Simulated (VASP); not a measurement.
Write the native input for VASP 6.6.1 that does the following.

| Quantity | Value |
| --- | --- |
| Task | single point |
| Functional | PBE |
| Potentials or basis | VASP PAW PBE potentials, release 64 (Ta_pv, F) |
| Cutoff | 600 eV |
| k mesh | 6 × 6 × 6 |
| Occupations | gaussian, width 0.2 eV |
| Spin | no spin polarisation |
| Dipole correction | no |
| Further INCAR settings | ALGO = Normal; EDIFF = 1e-06; NBANDS = 22 |

The structure of Ta2F lies in POSCAR:

```
Ta2F
1.0
    0.0000000000      3.1111511149      3.1111511149
    3.1111511149      0.0000000000      3.1111511149
    3.1111511149      3.1111511149      0.0000000000
Ta F
2 1
Direct
    0.5000000000      0.5000000000      0.5000000000
    0.2500000000      0.2500000000      0.2500000000
    0.0000000000      0.0000000000      0.0000000000
```

The cell was generated, and may not be a known phase.

One way to write it, as run:

INCAR

```
ALGO = Normal ; EDIFF = 1E-6
ENCUT = 600 ; GGA = PE
GGA_COMPAT = False ; ISIF = 2
ISMEAR = 0 ; LASPH = True
LCHARG = True ; LELF = True
LREAL = False ; LVHAR = True
LWAVE = False ; NBANDS = 22
NELM = 120 ; PREC = Accurate
SIGMA = 0.2
```

KPOINTS

```
k-points
0
Gamma
  6 6 6
```

Potentials or basis: VASP PAW PBE potentials, release 64 (Ta_pv, F).

Command:

```sh
$ cat potpaw_PBE.64/Ta_pv/POTCAR potpaw_PBE.64/F/POTCAR > POTCAR
$ mpirun -np 1 vasp_std > vasp.out
```

Results of the run:

- Pressure: 0.7 GPa
- Band gap on the k mesh: zero (an odd number of electrons rules out a gap without spin polarisation)

Caveat: spin-orbit coupling is left out, which moves the levels of the heavy elements.

Wall time 20 s on 1 thread of Intel Xeon 8481C, on a shared host, peak memory 0.21 GiB.
